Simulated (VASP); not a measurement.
# Si4O (P6/mmm) in VASP: single point with PBE

Aim: the single point of Si4O with PBE.

Program: VASP 6.6.1. These are calculated values, not measurements. Logs are shortened: lines on timing, memory, paths and dates and some standing lists are left out, and cuts for length are marked.

## 1. The cell of the first run

Symmetry: P6/mmm, No. 191, hexagonal system. The conventional cell has a = 4.689 Å, b = 4.689 Å, c = 4.225 Å, α = 90.00°, β = 90.00°, γ = 120.00°. Within 3.2 Å of Si (site symmetry mmm) lie 2 O at 2.34 Å and 8 Si at 2.34 to 3.16 Å. Si (site symmetry 6/mmm) has 2 O at 2.11 Å within 2.8 Å. Within 2.8 Å of O (site symmetry 6/mmm) lie 8 Si at 2.11 to 2.34 Å.

The cell was generated, and may not be a known phase.

## 2. Single point, PBE, collinear spin, ferromagnetic start

INCAR reads:

```
SYSTEM = Si4O
PREC = Accurate
ENCUT = 600
EDIFF = 1E-6
ISMEAR = 0
SIGMA = 0.1
LREAL = .False.
LASPH = .True.
NELM = 200
ALGO = Normal
ISIF = 2
LWAVE = .False.
LCHARG = .False.
ISPIN = 2
MAGMOM = 0 0 0 0 1
LORBIT = 11
GGA = PE
NBANDS = 23
GGA_COMPAT = .False.
```

KPOINTS reads:

```
regular mesh
0
Gamma
  6 6 4
  0 0 0
```

POSCAR reads:

```
Si4O
1.0
    4.6885728400      0.0000000000      0.0000000000
   -2.3442864200      4.0604231900      0.0000000000
    0.0000000000      0.0000000000      4.2252609800
Si O
4 1
Direct
    0.5000000000      0.0000000000      0.5000000000
    0.0000000000      0.5000000000      0.5000000000
    0.5000000000      0.5000000000      0.5000000000
    0.0000000000      0.0000000000      0.0000000000
    0.0000000000      0.0000000000      0.5000000000
```

Potentials or basis: VASP PAW PBE potentials, release 64 (Si, O).

Launch:

```sh
> cat potpaw_PBE.64/Si/POTCAR potpaw_PBE.64/O/POTCAR > POTCAR
> mpirun -np 1 vasp_std > vasp.out
```

OUTCAR:

```text
SYSTEM = Si4O
   PREC = Accurate
   ENCUT = 600
   EDIFF = 1E-6
   ISMEAR = 0
   LREAL = .False.
   LASPH = .True.
   NELM = 200
   ISIF = 2
   ISPIN = 2
   LORBIT = 11
   GGA = PE

 ion  position               nearest neighbor table
   1  0.500  0.000  0.500-   5 2.34   5 2.34   2 2.34   3 2.34   3 2.34   2 2.34
   2  0.000  0.500  0.500-   3 2.34   3 2.34   5 2.34   5 2.34   1 2.34   1 2.34
   3  0.500  0.500  0.500-   2 2.34   2 2.34   5 2.34   1 2.34   1 2.34   5 2.34
   4  0.000  0.000  0.000-   5 2.11   5 2.11
   5  0.000  0.000  0.500-   4 2.11   4 2.11   1 2.34   1 2.34   3 2.34   2 2.34   2 2.34   3 2.34

  LATTYP: Found a hexagonal cell.
 ALAT       =     4.6885728400
 C/A-ratio  =     0.9011827531

  Lattice vectors:

 A1 = (   4.6885728400,   0.0000000000,   0.0000000000)
 A2 = (  -2.3442864200,   4.0604231900,   0.0000000000)
 A3 = (   0.0000000000,   0.0000000000,   4.2252609800)

Analysis of symmetry for initial positions (statically):
=====================================================================
 Subroutine PRICEL returns:
 Original cell was already a primitive cell.

 Routine SETGRP: Setting up the symmetry group for a
 hexagonal supercell.

 Subroutine GETGRP returns: Found 24 space group operations
 (whereof 24 operations were pure point group operations)
 out of a pool of 24 trial point group operations.

The static configuration has the point symmetry D_6h.

Analysis of symmetry for dynamics (positions and initial velocities):
=====================================================================
 Subroutine PRICEL returns:
 Original cell was already a primitive cell.

 Routine SETGRP: Setting up the symmetry group for a
 hexagonal supercell.

 Subroutine GETGRP returns: Found 24 space group operations
 (whereof 24 operations were pure point group operations)
 out of a pool of 24 trial point group operations.

The dynamic configuration has the point symmetry D_6h.

Analysis of structural, dynamic, and magnetic symmetry:
=====================================================================
 Subroutine PRICEL returns:
 Original cell was already a primitive cell.

 Routine SETGRP: Setting up the symmetry group for a
 hexagonal supercell.

 Subroutine GETGRP returns: Found 24 space group operations
 (whereof 24 operations were pure point group operations)
 out of a pool of 24 trial point group operations.

The overall configuration has the point symmetry D_6h.

 Subroutine INISYM returns: Found 24 space group operations
 (whereof 24 operations are pure point group operations),
 and found     1 'primitive' translations

----------------------------------------------------------------------------------------

                                     Primitive cell

  volume of cell :      80.4388

  direct lattice vectors                    reciprocal lattice vectors
     4.688572840  0.000000000  0.000000000     0.213284518  0.123139874  0.000000000
    -2.344286420  4.060423190  0.000000000     0.000000000  0.246279748  0.000000000
     0.000000000  0.000000000  4.225260980     0.000000000  0.000000000  0.236671771

  length of vectors
     4.688572840  4.688572843  4.225260980     0.246279748  0.246279748  0.236671771

  position of ions in fractional coordinates (direct lattice)
     0.500000000  0.000000000  0.500000000
     1.000000000  0.500000000  0.500000000
     0.500000000  0.500000000  0.500000000
     0.000000000  0.000000000  0.000000000
     0.000000000  0.000000000  0.500000000

  ion indices of the primitive-cell ions
   primitive index   ion index
                 1           1
                 2           2
                 3           3
                 4           4
                 5           5

----------------------------------------------------------------------------------------

 KPOINTS: regular mesh

Automatic generation of k-mesh.
 Grid dimensions read from file:
 generate k-points for:    6    6    4

 Generating k-lattice:

  Cartesian coordinates                     Fractional coordinates (reciprocal lattice)
     0.035547420  0.020523312  0.000000000     0.166666667 -0.000000000  0.000000000
     0.000000000  0.041046625  0.000000000     0.000000000  0.166666667  0.000000000
     0.000000000  0.000000000  0.059167943     0.000000000  0.000000000  0.250000000

  Length of vectors
     0.041046625  0.041046625  0.059167943

  Shift w.r.t. Gamma in fractional coordinates (k-lattice)
     0.000000000  0.000000000  0.000000000

 Subroutine IBZKPT returns following result:
 ===========================================

 Found     21 irreducible k-points:

 Following reciprocal coordinates:
            Coordinates               Weight
  0.000000  0.000000  0.000000      1.000000
  0.166667  0.000000  0.000000      6.000000
  0.333333  0.000000  0.000000      6.000000
  0.500000  0.000000  0.000000      3.000000
  0.166667  0.166667  0.000000      6.000000
  0.333333  0.166667  0.000000     12.000000
[... 13 lines left out ...]
  0.333333  0.166667  0.500000     12.000000
  0.333333  0.333333  0.500000      2.000000
   k-points           NKPTS =     21   k-points in BZ     NKDIM =     21   number of bands    NBANDS=     23
   number of dos      NEDOS =    301   number of ions     NIONS =      5
   total plane-waves  NPLWV =  57600
   dimension x,y,z NGX =    40 NGY =   40 NGZ =   36
   dimension x,y,z NGXF=    80 NGYF=   80 NGZF=   72
   ions per type =               4   1
   NGX,Y,Z   is equivalent  to a cutoff of  14.18, 14.18, 14.16 a.u.
   NGXF,Y,Z  is equivalent  to a cutoff of  28.37, 28.37, 28.33 a.u.
 SYSTEM =  Si4O
   PREC   = accura    normal or accurate (medium, high low for compatibility)
   ISTART =      0    job   : 0-new  1-cont  2-samecut
   ICHARG =      2    charge: 1-file 2-atom 10-const
   ISPIN  =      2    spin polarized calculation?
   LNONCOLLINEAR =      F non collinear calculations
   LSORBIT =      F    spin-orbit coupling
   LASPH  =      T    aspherical Exc in radial PAW
   ENCUT  =  600.0 eV  44.10 Ry    6.64 a.u.   9.36  9.36  8.44*2*pi/ulx,y,z
   NELM   =    200;   NELMIN=  2; NELMDL= -5     # of ELM steps
   EDIFF  = 0.1E-05   stopping-criterion for ELM
   LREAL  =      F    real-space projection
   EDIFFG = 0.1E-04   stopping-criterion for IOM
   NSW    =      0    number of steps for IOM
   IBRION =     -1    ionic relax: 0-MD 1-quasi-New 2-CG
   NFREE  =      0    steps in history (QN), initial steepest desc. (CG)
   ISIF   =      2    stress and relaxation
   ISYM   =      2    0-nonsym 1-usesym 2-fastsym
   POTIM  = 0.5000    time-step for ionic-motion
   TEBEG  =    0.0;   TEEND  =   0.0 temperature during run
   PSTRESS=    0.0 pullay stress
   NELECT =      22.0000    total number of electrons
   NUPDOWN=      -1.0000    fix difference up-down
   EMIN   =  10.00;   EMAX   =-10.00  energy-range for DOS
   EFERMI =   0.00;   METHOD = LEGACY
   ISMEAR =     0;   SIGMA  =   0.10  broadening in eV -4-tet -1-fermi 0-gaus
   EFERMI_NEDOS =   21; number of points for ismear=-14 and -15
   IALGO  =     38    algorithm
   IMIX   =      4    mixing-type and parameters
     AMIX     =   0.40;   BMIX     =  1.00
     AMIX_MAG =   1.60;   BMIX_MAG =  1.00
  volume/ion in A,a.u.               =      16.09       108.57
  Fermi-wavevector in a.u.,A,eV,Ry     =   1.062659  2.008134 15.364297  1.129244
  Thomas-Fermi vector in A             =   2.198117
   LORBIT       =     11    0 simple, 1 ext, 2 COOP (PROOUT), +10 PAW based schemes
   GGA     = PE    functional components
   LHFCALC =     F    Hartree Fock is set to
   AEXX    =    0.0000 exact exchange contribution
   IVDW    =     0    specifies the selected vdW correction
   LEPSILON=     F    determine dielectric tensor
   LRPA    =     F    only Hartree local field effects (RPA)
 spin polarized calculation
 Gauss-broadening in eV      SIGMA  =   0.10
  energy-cutoff  :      600.00
  volume of cell :       80.44
 maximum number of plane-waves:      2714
 NGX is ok and might be reduce to    40

 number of electron      22.0000004 magnetization      -0.0016511

 number of electron      22.0000004 magnetization       0.0000163

 Free energy of the ion-electron system (eV)
  ---------------------------------------------------
  ext. energy  EPLUGINS =         0.00000000
  ---------------------------------------------------
  free energy    TOTEN  =       -22.35688574 eV

  energy without entropy =      -22.34778857  energy(sigma->0) =      -22.35233716

 E-fermi :   6.7740     XC(G=0): -10.1326

 val. band max:        6.6926126962   @ k =   0.5000   0.0000   0.5000
 cond. band min:       6.8312847124   @ k =   0.3333   0.1667   0.0000
 fundamental gap:      0.1386720162
 Fermi energy:         6.7740262105

 spin component 1

 k-point     1 :       0.0000    0.0000    0.0000
  band No.  band energies     occupation
      1     -13.4504      1.00000
      2      -4.5982      1.00000
      3      -0.7790      1.00000
      4      -0.7790      1.00000
      5      -0.5175      1.00000
      6       0.6664      1.00000
[... 15 lines left out ...]
     22      14.8206      0.00000
     23      14.8583      0.00000

 k-point     2 :       0.1667    0.0000    0.0000
  band No.  band energies     occupation
      1     -13.4221      1.00000
      2      -4.6960      1.00000
      3      -1.0152      1.00000
      4      -1.0127      1.00000
      5      -0.4539      1.00000
      6       0.2032      1.00000
[... 15 lines left out ...]
     22      14.7279      0.00000
     23      15.5670      0.00000
[... 466 lines left out ...]
     22      15.3877      0.00000
     23      17.3028      0.00000

 k-point    21 :       0.3333    0.3333    0.5000
  band No.  band energies     occupation
      1     -13.2361      1.00000
      2      -3.9182      1.00000
      3      -3.9182      1.00000
      4      -2.3793      1.00000
      5       1.7667      1.00000
      6       1.7667      1.00000
[... 15 lines left out ...]
     22      15.1676      0.00000
     23      17.8524      0.00000
 Fermi energy:         6.7740262105

 spin component 2

 k-point     1 :       0.0000    0.0000    0.0000
  band No.  band energies     occupation
      1     -13.4503      1.00000
      2      -4.5982      1.00000
      3      -0.7790      1.00000
      4      -0.7790      1.00000
      5      -0.5175      1.00000
      6       0.6664      1.00000
[... 15 lines left out ...]
     22      14.8206      0.00000
     23      14.8582      0.00000

 k-point     2 :       0.1667    0.0000    0.0000
  band No.  band energies     occupation
      1     -13.4220      1.00000
      2      -4.6960      1.00000
      3      -1.0152      1.00000
      4      -1.0127      1.00000
      5      -0.4539      1.00000
      6       0.2032      1.00000
[... 15 lines left out ...]
     22      14.7279      0.00000
     23      15.5670      0.00000
[... 466 lines left out ...]
     22      15.3877      0.00000
     23      17.3028      0.00000

 k-point    21 :       0.3333    0.3333    0.5000
  band No.  band energies     occupation
      1     -13.2360      1.00000
      2      -3.9182      1.00000
      3      -3.9182      1.00000
      4      -2.3793      1.00000
      5       1.7667      1.00000
      6       1.7667      1.00000
[... 15 lines left out ...]
     22      15.1676      0.00000
     23      17.8523      0.00000

------------------------ aborting loop because EDIFF is reached ----------------------------------------

  FORCE on cell =-STRESS in cart. coord.  units (eV):
  Direction    XX          YY          ZZ          XY          YZ          ZX
  --------------------------------------------------------------------------------------
  -------------------------------------------------------------------------------------
  Total        9.8195467      9.8195468     -2.5151457      0.0000000      0.0000000      0.0000000
  in kB      195.5854386    195.5854388    -50.0965979      0.0000000      0.0000000      0.0000000
  external PRESSURE =     113.6914265 kB  Pullay stress =       0.0000000 kB

 VOLUME and BASIS-vectors are now :
 -----------------------------------------------------------------------------
  energy-cutoff  :      600.00
  volume of cell :       80.44
      direct lattice vectors                 reciprocal lattice vectors
     4.688572840  0.000000000  0.000000000     0.213284518  0.123139874  0.000000000
    -2.344286420  4.060423190  0.000000000     0.000000000  0.246279748  0.000000000
     0.000000000  0.000000000  4.225260980     0.000000000  0.000000000  0.236671771

 POSITION                                       TOTAL-FORCE (eV/Angst)
 -----------------------------------------------------------------------------------
      2.34429      0.00000      2.11263        -0.000000      0.000000      0.000000
     -1.17214      2.03021      2.11263        -0.000000      0.000000      0.000000
      1.17214      2.03021      2.11263        -0.000000      0.000000      0.000000
      0.00000      0.00000      0.00000         0.000000      0.000000      0.000000
      0.00000      0.00000      2.11263         0.000000      0.000000      0.000000
 -----------------------------------------------------------------------------------
    total drift:                                0.000000      0.000000     -0.000000

  FREE ENERGIE OF THE ION-ELECTRON SYSTEM (eV)
  ---------------------------------------------------
  free  energy   TOTEN  =       -22.3568857382 eV

  energy  without entropy=      -22.3477885746  energy(sigma->0) =      -22.35233716

 total charge

# of ion       s       p       d       tot
------------------------------------------
    1        0.885   0.748   0.000   1.632
    2        0.885   0.748   0.000   1.632
    3        0.885   0.748   0.000   1.632
    4        0.925   0.517   0.000   1.442
    5        1.625   3.312   0.000   4.937
--------------------------------------------------
tot          5.203   6.073   0.000  11.276

 magnetization (x)

# of ion       s       p       d       tot
------------------------------------------
    1        0.000  -0.000   0.000  -0.000
    2        0.000  -0.000   0.000  -0.000
    3        0.000  -0.000   0.000  -0.000
    4        0.000  -0.000   0.000  -0.000
    5        0.000   0.000   0.000   0.000
--------------------------------------------------
tot          0.000   0.000   0.000   0.000
```

Run time: 89 s. Hardware: 1 thread of Intel Xeon 8481C, shared host; peak memory 0.29 GiB.

What came out:

* Free energy: -22.3569 eV
* Pressure: 11.4 GPa
* Band gap on the k mesh: zero (filled and empty bands overlap)
* Net moment: 0.00 μB per cell
* Valence electrons inside the program's atomic spheres: Si 1.63, 1.44 (each value once); O 4.94

Caveat: the k points lie up to 0.37 Å⁻¹ apart, too coarse for converged energies and pressures of a metal.

The gap in the log of VASP goes by the Fermi energy; the results here count the filled bands.